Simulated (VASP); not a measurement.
## TiN: single point with PBEsol

TiN:

```
Ti N
1.0
     0.00000    2.11900    2.11900
     2.11900    0.00000    2.11900
     2.11900    2.11900    0.00000
Ti N
1 1
Direct
  0.00000 0.00000 0.00000
  0.50000 0.50000 0.50000
```

```json
{"Program": "VASP 6.6.1", "Task": "single point", "Functional": "PBEsol", "Potentials or basis": "VASP PAW PBE potentials, release 64 (Ti_sv, N)", "Cutoff": "600 eV", "k mesh": "3 × 3 × 3", "Occupations": "fermi-dirac, width 0.1 eV", "Spin": "no spin polarisation"}
```

- Pressure: -4.2 GPa
- Band gap on the k mesh: zero (an odd number of electrons rules out a gap without spin polarisation)

Levels at points of the mesh, in eV from the Fermi level:
| k point | band 4 | band 5 | band 6 | band 7 | band 8 | band 9 | band 10 | band 11 | band 12 | band 13 |
| --- | --- | --- | --- | --- | --- | --- | --- | --- | --- | --- |
| (0.00, 0.00, 0.00) | -34.14 | -17.42 | -2.36 | -2.36 | -2.36 | -1.08 | -1.08 | -1.08 | 0.13 | 0.13 |

It took 9.6 s on 1 thread of Intel Xeon 8259CL, with other jobs on the host, peak memory 0.1 GiB.

Caveat: the k points lie up to 0.86 Å⁻¹ apart, too coarse for converged energies and pressures of a metal; the PAW data sets were made with another functional, which shifts forces and pressure a little; an odd number of electrons without spin polarisation forces a metal; a magnetic or distorted state may lie lower.
